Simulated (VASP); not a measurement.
H4C17: single point with LDA

The system is H4C17, a slab with vacuum.

```xyz
21
Lattice="5.0487 0.0000 0.0000 2.5244 4.3723 0.0000 0.0000 0.0000 16.6764" Properties=species:S:1:pos:R:3 pbc="T T T"
H     1.2622    0.7287    1.0000
H     3.7866    0.7287    1.0000
H     2.5244    2.9149    1.0000
H     5.0487    2.9149    1.0000
C     1.2622    0.7287    2.1000
C     3.7866    0.7287    2.1000
C     2.5244    2.9149    2.1000
C     5.0487    2.9149    2.1000
C     0.0000    1.4574    2.6153
C     2.5244    1.4574    2.6153
C     1.2622    3.6436    2.6153
C     3.7866    3.6436    2.6153
C    -0.1774    1.5243    4.2619
C     2.3459    1.4905    4.3332
C     1.1369    3.5968    4.2828
C     3.7101    3.7271    4.0092
C    -0.0516    0.0159    4.6504
C     2.3368    0.0000    4.7421
C     1.1173    2.2299    4.5976
C     3.6324    2.3771    4.7586
C     3.6657    3.7509    5.6340
```

```yaml
Program: VASP 6.6.1
Task: single point
Functional: LDA
Potentials_or_basis: VASP PAW LDA potentials, release 64 (H, C)
Cutoff: 520 eV
k_mesh: 2 × 2 × 1
Occupations: fermi-dirac, width 0.05 eV
Spin: collinear spin
Starting_moments: "[0.0, 0.0, 0.0, 0.0, 0.0, 0.0, 0.0, 0.0, 0.0, 0.0, 0.0, 0.0, 0.0, 0.0, 0.0, 0.0, 0.0, 0.0, -0.24, 0.0, 0.21] μB"
Dipole_correction: no
Further_INCAR_settings: LREAL = Auto; ALGO = Normal; EDIFF = 1e-06; NBANDS = 56
```

- Largest force: 5.189 eV/Å
- Band gap on the k mesh: 0.07 eV (least direct gap 0.24 eV)
- Net moment: 0.00 μB per cell
- Valence electrons inside the program's atomic spheres: H 0.67, 0.68 (each value once); C 2.59, 2.50, 2.49, 2.64, 2.47, 2.51, 2.71, 2.46, 2.63, 2.44, 2.28 (each value once)

Forces on the atoms (eV/Å):
```
H   -0.097  0.046 -0.326
H   -0.084 -0.011 -0.568
H   -0.036  0.025 -0.323
H   -0.077  0.029 -0.336
C    0.107  0.363  2.112
C   -0.058 -0.008  2.081
C   -0.294 -0.235  2.346
C    0.235 -0.113  1.873
C   -1.606  0.406 -0.588
C   -0.337 -0.090 -0.381
C   -0.879  0.384 -0.729
C   -0.105  0.168 -5.185
C    2.553  0.018  1.219
C    1.295  1.268  0.118
C    1.041  2.887  0.411
C   -1.476 -0.667  0.637
C   -0.478  0.002 -0.099
C    0.695  0.342 -0.972
C   -0.582 -2.343  0.235
C    0.210 -1.872 -1.488
C   -0.028 -0.598 -0.036
```

Levels at points of the mesh, in eV from the valence-band top:
Spin up:
| k point | band 34 | band 35 | band 36 | band 37 | band 38 | band 39 |
| --- | --- | --- | --- | --- | --- | --- |
| (0.00, 0.00, 0.00) | -2.05 | -1.86 | -0.36 | 0.07 | 2.02 | 2.84 |
| (0.50, 0.00, 0.00) | -3.50 | -3.04 | -0.16 | 0.35 | 2.89 | 2.97 |
| (0.50, 0.50, 0.00) | -3.35 | -3.14 | -0.02 | 0.26 | 2.86 | 2.99 |
| (0.00, 0.50, 0.00) | -3.35 | -2.99 | 0.00 | 0.24 | 2.84 | 3.01 |
Spin down:
| k point | band 34 | band 35 | band 36 | band 37 | band 38 | band 39 |
| --- | --- | --- | --- | --- | --- | --- |
| (0.00, 0.00, 0.00) | -2.05 | -1.86 | -0.36 | 0.07 | 2.02 | 2.84 |
| (0.50, 0.00, 0.00) | -3.50 | -3.04 | -0.16 | 0.35 | 2.89 | 2.97 |
| (0.50, 0.50, 0.00) | -3.35 | -3.14 | -0.02 | 0.26 | 2.86 | 2.99 |
| (0.00, 0.50, 0.00) | -3.35 | -2.99 | 0.00 | 0.24 | 2.84 | 3.01 |

It took 5.5 min on 1 thread of Oxide Virtual Turin-like Processor (shared host), peak memory 0.41 GiB.

Caveat: the k points lie up to 0.72 Å⁻¹ apart; there is no dipole correction, which matters where the two faces differ.
